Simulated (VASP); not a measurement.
Crystal: MgF2.

```
CELL_PARAMETERS angstrom
5.42212 -1.93076 0.38801
5.42212 1.93076 0.38801
-4.01513 0.00000 4.90241
ATOMIC_POSITIONS crystal
Mg 0.88873 0.88873 0.13988
Mg 0.11127 0.11127 0.86012
F 0.66274 0.66274 0.91026
F 0.00000 0.00000 0.50000
F 0.33726 0.33726 0.08974
F 0.00000 0.00000 0.00000
```

Base run:

| Property | Result |
| --- | --- |
| Program | VASP 6.6.1 |
| Functional | r2SCAN |
| Potentials or basis | VASP PAW PBE potentials, release 64 (Mg, F) |
| Cutoff | 520 eV |
| k mesh | 6 × 6 × 4 |
| Occupations | gaussian, width 0.02 eV |
| Spin | no spin polarisation |

Its results: band gap on the k mesh 7.31 eV (least direct gap 7.38 eV); pressure -0.8 GPa.

Question: The run is repeated on the same cell with these changes: functional from r2SCAN to PBEsol; cutoff from 520 eV to 700 eV. What comes out?

Answer: Band gap on the k mesh 6.55 eV (least direct gap 6.62 eV); pressure 0.0 GPa.

Caveats: the PAW data sets were made with another functional, which shifts forces and pressure a little.

A k mesh can miss the band edges.

Wall time of the runs with 6 atoms in the input: PBEsol single point, 3.6 min; r2SCAN single point, 14 min. They ran on one MPI rank of Intel Xeon Platinum 8259CL (Skylake/Cascade Lake). The times give a sense of scale, and aren't a controlled comparison. The hosts were shared with other jobs, which can slow a run.
